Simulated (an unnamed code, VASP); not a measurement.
**One calculation of WC, two programs**

INCAR

```
PREC = Accurate
ENCUT = 520
EDIFF = 1E-8
ISMEAR = -1
SIGMA = 0.05
LREAL = False
LASPH = True
NELM = 100
ALGO = Normal
ISIF = 2
LWAVE = False
LCHARG = False
GGA = PE
LEFG = True
NBANDS = 16
```

KPOINTS

```
Automatic mesh
0
Gamma
  13 13 12
```

Contents of POSCAR:

```
WC
1.0
    2.9005014360     -0.0290050144     -0.0290050144
   -1.4753697973      2.5264104345     -0.0106165721
   -0.0282900000     -0.0282900000      2.8290000000
W C
1 1
Direct
    0.0000000000      0.0000000000      0.0000000000
    0.6666666667      0.3333333333      0.5000000000
```

Input for the unnamed code:

```yaml
crystal:
  lattice:
    - [2.900501436, -0.0290050144, -0.0290050144]
    - [-1.4753697973, 2.5264104345, -0.0106165721]
    - [-0.02829, -0.02829, 2.829]
  atoms:
    - { symbol: W, position: [0.0, 0.0, 0.0] }
    - { symbol: C, position: [0.6666666667, 0.3333333333, 0.5] }
kpoints:
  mp_grid: { grid: [13, 13, 12] }
scf:
  occupations: { method: fermi_dirac, width: 0.05 }
hamiltonian:
  xc: pbe
  pseudopotentials: { kind: paw }
output:
  forces: true
  stress: true
  eigenvalues: true
  efg: { contact_densities: true }
```

Change from the starting cell: equal xy, yz and zx shear strains of -2 %, PAW files.

Alike in both runs: task electric field gradients; functional PBE; k mesh 13 × 13 × 12; occupations fermi-dirac, width 0.05 eV; no spin polarisation.

|  | VASP | unnamed code |
| --- | --- | --- |
| version | VASP 6.6.1 | unnamed code |
| potentials or method | VASP PAW PBE potentials, release 64 (W_sv, C) | PAW with the unnamed code's default frozen-core files, scalar-relativistic |
| plane-wave cutoff (eV) | 520 | 420 |
| valence electrons in the cell | 18 | 18 |

```tsv
	VASP	unnamed code	unnamed code less VASP
pressure (GPa)	10.1	8.9	-1.18
traceless stress, the component that is largest in VASP (GPa)	6.59	6.57	-0.028
rms of the force components (eV/Å)	0.086	0.084	-0.0020
size of Vzz on the site where it differs most (V/Å²)	161.3	162.3	+1.01
```

Atom by atom the forces differ by 0.002 eV/Å (rms over components). The functional is the same, so the differences come from potentials, cutoffs and numerics.

Spin-orbit coupling is off throughout.

How long it took:

- unnamed code: 13 s of wall time on 1 thread of an Intel Xeon 6975P-C (Granite Rapids), started by `dft run input.yaml --threads 1 --pin off --max-ram 3072MiB --backend cpu --events-out ev --progress --plain --runs-dir out`.

Each run was timed once on a host shared with other jobs, which can slow it. A time includes anything else that the run computed. The unnamed code was a development build. These times show the scale of the cost.
